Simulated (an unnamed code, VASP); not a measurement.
**HgTe: VASP beside the unnamed code**

The input INCAR:

```
PREC = Accurate
ENCUT = 520
EDIFF = 1E-6
ISMEAR = 0
SIGMA = 0.15
LREAL = False
LASPH = True
NELM = 80
ALGO = Normal
ISIF = 2
LWAVE = False
LCHARG = True
GGA = PE
LELF = True
LVHAR = True
NBANDS = 16
```

File KPOINTS:

```
regular mesh
0
Gamma
  16 16 16
```

POSCAR

```
HgTe
1.0
    0.0000000000      3.2416781247      3.4079180285
    3.2416781247      0.0000000000      3.4079180285
    3.2416781247      3.2416781247      0.0000000000
Hg Te
1 1
Direct
    0.0000000000      0.0000000000      0.0000000000
    0.7500000000      0.7500000000      0.7500000000
```

Input for the unnamed code:

```yaml
crystal:
  lattice:
    - [0.0, 3.2416781247, 3.4079180285]
    - [3.2416781247, 0.0, 3.4079180285]
    - [3.2416781247, 3.2416781247, 0.0]
  atoms:
    - { symbol: Hg, position: [0.0, 0.0, 0.0] }
    - { symbol: Te, position: [0.75, 0.75, 0.75] }
basis:
  ecutwfc: 420
kpoints:
  mp_grid: { grid: [16, 16, 16] }
hamiltonian:
  xc: pbe
scf:
  occupations: { method: gaussian, width: 0.15 }
output:
  forces: true
  stress: true
  eigenvalues: true
```

Change from the starting cell: strain -0.025 along x and y, +0.025 along z, atoms carried along.

Alike in both runs: task single point; functional PBE; k mesh 16 × 16 × 16; occupations gaussian, width 0.15 eV; no spin polarisation.

```csv
,VASP,unnamed code
version,VASP 6.6.1,unnamed code
potentials or method,"VASP PAW PBE potentials, release 64 (Hg, Te)","scalar-relativistic, plane waves, PAW"
plane-wave cutoff (eV),520,420
valence electrons in the cell,18,36
```

|  | VASP | unnamed code | unnamed code less VASP |
| --- | --- | --- | --- |
| gap on the k mesh at the Fermi level (eV) | none | none | - |
| pressure (GPa) | 1.0 | 0.9 | -0.05 |
| traceless stress, the component that is largest in VASP (GPa) | -0.52 | -0.52 | 0.000 |

A gap of «none» marks a metal or a gap that the smearing closes. VASP's potentials hold 18 valence electrons a cell and the unnamed code's 36, so a difference there can come from the potentials and not from the codes.

Spin-orbit coupling is off throughout.

Run times:

- unnamed code: 6.4 s of wall time on 2 threads of an AMD EPYC 9R45 (Zen 5), started by `dft run input.yaml --threads 2 --pin off --max-ram 5120MiB --backend cpu --events-out ev --progress --plain --runs-dir out`.

Each time is that of a single run on a shared host, so it is rough. A run may also have computed things that aren't shown. The unnamed code was a development build.
